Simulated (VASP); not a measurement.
# Ir (Fm-3m) in VASP: further runs, part 2 of 2

VASP 6.6.1.

### Step 4. Single point, r2SCAN+rVV10

This run uses another cell than the first one, of 14.06 Å³/atom.

Input file POSCAR:

```
Ir
1.0
    0.0000000000      1.9156000000      1.9156000000
    1.9156000000      0.0000000000      1.9156000000
    1.9156000000      1.9156000000      0.0000000000
Ir
1
Direct
    0.0000000000      0.0000000000      0.0000000000
```

Input file INCAR.step1:

```
SYSTEM = Ir
ALGO = Normal
EDIFF = 1E-5
ENCUT = 550
GGA = PE
GGA_COMPAT = .FALSE.
ISMEAR = 0
LASPH = .TRUE.
LCHARG = .FALSE.
LREAL = .FALSE.
LWAVE = .TRUE.
NBANDS = 10
NELM = 120
PREC = Accurate
SIGMA = 0.1
```

Input file INCAR.step2:

```
SYSTEM = Ir
ALGO = Normal
BPARAM = 11.95
CPARAM = 0.0093
EDIFF = 1E-6
ENCUT = 550
GGA_COMPAT = .FALSE.
ISIF = 2
ISMEAR = 0
ISTART = 1
IVDW_NL = 2
LASPH = .TRUE.
LCHARG = .TRUE.
LELF = .TRUE.
LMIXTAU = .TRUE.
LREAL = .FALSE.
LUSE_VDW = .TRUE.
LVHAR = .TRUE.
LWAVE = .FALSE.
METAGGA = R2SCAN
NBANDS = 10
NELM = 120
PREC = Accurate
SIGMA = 0.1
```

Input file KPOINTS:

```
k-points
0
G
  8 8 8
  0 0 0
```

Potentials or basis: VASP PAW PBE potentials, release 64 (Ir).

On the command line:

```sh
$ cat potpaw_PBE.64/Ir/POTCAR > POTCAR
$ cp INCAR.step1 INCAR
$ mpirun -np 1 vasp_std > vasp.out
$ cp INCAR.step2 INCAR
$ mpirun -np 1 vasp_std > vasp.out
```

OUTCAR:

```text
SYSTEM = Ir
   BPARAM = 11.95
   EDIFF = 1E-6
   ENCUT = 550
   ISIF = 2
   ISMEAR = 0
   ISTART = 1
   IVDW_NL = 2
   LASPH = .TRUE.
   LREAL = .FALSE.
   METAGGA = R2SCAN
   NELM = 120
   PREC = Accurate

 ion  position               nearest neighbor table
   1  0.000  0.000  0.000-

  LATTYP: Found a face centered cubic cell.
 ALAT       =     3.8312000000

  Lattice vectors:

 A1 = (   0.0000000000,   1.9156000000,   1.9156000000)
 A2 = (   1.9156000000,   0.0000000000,   1.9156000000)
 A3 = (   1.9156000000,   1.9156000000,   0.0000000000)

Analysis of symmetry for initial positions (statically):
=====================================================================
 Subroutine PRICEL returns:
 Original cell was already a primitive cell.

 Routine SETGRP: Setting up the symmetry group for a
 face centered cubic supercell.

 Subroutine GETGRP returns: Found 48 space group operations
 (whereof 48 operations were pure point group operations)
 out of a pool of 48 trial point group operations.

The static configuration has the point symmetry O_h .

Analysis of symmetry for dynamics (positions and initial velocities):
=====================================================================
 Subroutine PRICEL returns:
 Original cell was already a primitive cell.

 Routine SETGRP: Setting up the symmetry group for a
 face centered cubic supercell.

 Subroutine GETGRP returns: Found 48 space group operations
 (whereof 48 operations were pure point group operations)
 out of a pool of 48 trial point group operations.

The dynamic configuration has the point symmetry O_h .

 Subroutine INISYM returns: Found 48 space group operations
 (whereof 48 operations are pure point group operations),
 and found     1 'primitive' translations

----------------------------------------------------------------------------------------

                                     Primitive cell

  volume of cell :      14.0587

  direct lattice vectors                    reciprocal lattice vectors
     0.000000000  1.915600000  1.915600000    -0.261014826  0.261014826  0.261014826
     1.915600000  0.000000000  1.915600000     0.261014826 -0.261014826  0.261014826
     1.915600000  1.915600000  0.000000000     0.261014826  0.261014826 -0.261014826

  length of vectors
     2.709067500  2.709067500  2.709067500     0.452090940  0.452090940  0.452090940

  position of ions in fractional coordinates (direct lattice)
     0.000000000  0.000000000  0.000000000

  ion indices of the primitive-cell ions
   primitive index   ion index
                 1           1

----------------------------------------------------------------------------------------

 KPOINTS: k-points

Automatic generation of k-mesh.
 Grid dimensions read from file:
 generate k-points for:    8    8    8

 Generating k-lattice:

  Cartesian coordinates                     Fractional coordinates (reciprocal lattice)
    -0.032626853  0.032626853  0.032626853     0.125000000  0.000000000  0.000000000
     0.032626853 -0.032626853  0.032626853     0.000000000  0.125000000  0.000000000
     0.032626853  0.032626853 -0.032626853     0.000000000  0.000000000  0.125000000

  Length of vectors
     0.056511367  0.056511367  0.056511367

  Shift w.r.t. Gamma in fractional coordinates (k-lattice)
     0.000000000  0.000000000  0.000000000

 Subroutine IBZKPT returns following result:
 ===========================================

 Found     29 irreducible k-points:

 Following reciprocal coordinates:
            Coordinates               Weight
  0.000000  0.000000  0.000000      1.000000
  0.125000  0.000000  0.000000      8.000000
  0.250000  0.000000  0.000000      8.000000
  0.375000  0.000000  0.000000      8.000000
  0.500000  0.000000  0.000000      4.000000
  0.125000  0.125000  0.000000      6.000000
[... 16 lines left out ...]
  0.500000  0.250000  0.125000     48.000000
 -0.375000  0.250000  0.125000     24.000000
 [... further k-points ...]
   k-points           NKPTS =     29   k-points in BZ     NKDIM =     29   number of bands    NBANDS=     10
   number of dos      NEDOS =    301   number of ions     NIONS =      1
   total plane-waves  NPLWV =  13824
   dimension x,y,z NGX =    24 NGY =   24 NGZ =   24
   dimension x,y,z NGXF=    48 NGYF=   48 NGZF=   48
   ions per type =               1
   NGX,Y,Z   is equivalent  to a cutoff of  14.73, 14.73, 14.73 a.u.
   NGXF,Y,Z  is equivalent  to a cutoff of  29.46, 29.46, 29.46 a.u.
 SYSTEM =  Ir
   PREC   = accura    normal or accurate (medium, high low for compatibility)
   ISTART =      1    job   : 0-new  1-cont  2-samecut
   ICHARG =      0    charge: 1-file 2-atom 10-const
   ISPIN  =      1    spin polarized calculation?
   LNONCOLLINEAR =      F non collinear calculations
   LSORBIT =      F    spin-orbit coupling
   LASPH  =      T    aspherical Exc in radial PAW
   ENCUT  =  550.0 eV  40.42 Ry    6.36 a.u.   5.18  5.18  5.18*2*pi/ulx,y,z
   NELM   =    120;   NELMIN=  2; NELMDL=  0     # of ELM steps
   EDIFF  = 0.1E-05   stopping-criterion for ELM
   LREAL  =      F    real-space projection
   EDIFFG = 0.1E-04   stopping-criterion for IOM
   NSW    =      0    number of steps for IOM
   IBRION =     -1    ionic relax: 0-MD 1-quasi-New 2-CG
   NFREE  =      0    steps in history (QN), initial steepest desc. (CG)
   ISIF   =      2    stress and relaxation
   ISYM   =      2    0-nonsym 1-usesym 2-fastsym
   POTIM  = 0.5000    time-step for ionic-motion
   TEBEG  =    0.0;   TEEND  =   0.0 temperature during run
   PSTRESS=    0.0 pullay stress
   NELECT =       9.0000    total number of electrons
   NUPDOWN=      -1.0000    fix difference up-down
   EMIN   =  10.00;   EMAX   =-10.00  energy-range for DOS
   EFERMI =   0.00;   METHOD = LEGACY
   ISMEAR =     0;   SIGMA  =   0.10  broadening in eV -4-tet -1-fermi 0-gaus
   EFERMI_NEDOS =   21; number of points for ismear=-14 and -15
   IALGO  =     38    algorithm
   IMIX   =      4    mixing-type and parameters
     AMIX     =   0.40;   BMIX     =  1.00
     AMIX_MAG =   1.60;   BMIX_MAG =  1.00
  volume/ion in A,a.u.               =      14.06        94.87
  Fermi-wavevector in a.u.,A,eV,Ry     =   1.410937  2.666284 27.085691  1.990742
  Thomas-Fermi vector in A             =   2.532839
   LORBIT       =      0    0 simple, 1 ext, 2 COOP (PROOUT), +10 PAW based schemes
   METAGGA = R2SCAN    functional components
   LHFCALC =     F    Hartree Fock is set to
   AEXX    =    0.0000 exact exchange contribution
   IVDW_NL    =     2    kernel type
   BPARAM     =11.9500
   IVDW    =     0    specifies the selected vdW correction
   LEPSILON=     F    determine dielectric tensor
   LRPA    =     F    only Hartree local field effects (RPA)
 non-spin polarized calculation
 Gauss-broadening in eV      SIGMA  =   0.10
  energy-cutoff  :      550.00
  volume of cell :       14.06
 maximum number of plane-waves:       428
 NGX is ok and might be reduce to    24

 number of electron       9.0000000 magnetization

 Free energy of the ion-electron system (eV)
  ---------------------------------------------------
  ext. energy  EPLUGINS =         0.00000000
  ---------------------------------------------------
  free energy    TOTEN  =       -52.16958157 eV

  energy without entropy =      -52.16281964  energy(sigma->0) =      -52.16620061

 E-fermi :  10.3660     XC(G=0): -15.3872

 val. band max:       10.3134399907   @ k =  -0.3750   0.1250   0.0000
 cond. band min:      10.4021682632   @ k =  -0.3750   0.2500   0.0000
 fundamental gap:      0.0887282725
 Fermi energy:        10.3660085307

 k-point     1 :       0.0000    0.0000    0.0000
  band No.  band energies     occupation
      1      -1.3353      2.00000
      2       6.2539      2.00000
      3       6.2539      2.00000
      4       6.2539      2.00000
      5       8.9897      2.00000
      6       8.9897      2.00000
      7      25.3332      0.00000
      8      31.2550      0.00000
      9      31.2550      0.00000
     10      31.2550      0.00000
[... 287 lines left out ...]
 k-point    24 :      -0.3750    0.2500    0.1250
  band No.  band energies     occupation
      1       3.3445      2.00000
      2       4.7901      2.00000
      3       6.5221      2.00000
      4       7.5596      2.00000
      5      10.9236      0.00000
      6      15.7337      0.00000
      7      17.4045      0.00000
      8      26.8747      0.00000
      9      26.9818      0.00000
     10      31.1698      0.00000

 [... further k-points ...]

------------------------ aborting loop because EDIFF is reached ----------------------------------------

  FORCE on cell =-STRESS in cart. coord.  units (eV):
  Direction    XX          YY          ZZ          XY          YZ          ZX
  --------------------------------------------------------------------------------------
  -------------------------------------------------------------------------------------
  Total        0.5496763      0.5496763      0.5496763     -0.0000000      0.0000000     -0.0000000
  in kB       62.6430828     62.6430828     62.6430828     -0.0000000      0.0000000     -0.0000000
  external PRESSURE =      62.6430828 kB  Pullay stress =       0.0000000 kB

 VOLUME and BASIS-vectors are now :
 -----------------------------------------------------------------------------
  energy-cutoff  :      550.00
  volume of cell :       14.06
      direct lattice vectors                 reciprocal lattice vectors
     0.000000000  1.915600000  1.915600000    -0.261014826  0.261014826  0.261014826
     1.915600000  0.000000000  1.915600000     0.261014826 -0.261014826  0.261014826
     1.915600000  1.915600000  0.000000000     0.261014826  0.261014826 -0.261014826

 POSITION                                       TOTAL-FORCE (eV/Angst)
 -----------------------------------------------------------------------------------
      0.00000      0.00000      0.00000        -0.000000     -0.000000     -0.000000
 -----------------------------------------------------------------------------------
    total drift:                               -0.000000      0.000000     -0.000000

  FREE ENERGIE OF THE ION-ELECTRON SYSTEM (eV)
  ---------------------------------------------------
  free  energy   TOTEN  =       -52.1695815678 eV

  energy  without entropy=      -52.1628196432  energy(sigma->0) =      -52.16620061
```

Wall time 45 s (1 thread of Intel Xeon 8481C, shared host); peak memory 0.22 GiB.

Results:

```
Free energy            : -52.1696 eV
Pressure               : 6.3 GPa
Band gap on the k mesh : zero (an odd number of electrons rules out a gap without spin polarisation)
```

Caveat: the cell stands under pressure; the PAW data sets were made with another functional, which shifts forces and pressure a little; spin-orbit coupling is left out, which moves the levels of the heavy elements.

### Step 5. Summary

```tsv
cell	k mesh	gap on the mesh (eV)	pressure (GPa)
a = 2.655 Å, angles 60.0°, 1 atom	18 × 18 × 18	none	33.6
a = 2.627 Å, angles 60.0°, 1 atom	18 × 18 × 18	none	52.8
a = 2.709 Å, angles 60.0°, 1 atom	8 × 8 × 8	none	6.3
```

Alike in all rows: task single point; level r2SCAN+rVV10; potentials or basis VASP PAW PBE potentials, release 64 (Ir); no spin polarisation; cutoff (eV) 550; smearing gaussian 0.1 eV.

Caveats: the cell stands under pressure; the PAW data sets were made with another functional, which shifts forces and pressure a little; spin-orbit coupling is left out, which moves the levels of the heavy elements.

Absolute energies hang on the potentials; compare differences alone.

The gap in the log of VASP goes by the Fermi energy; the results here count the filled bands.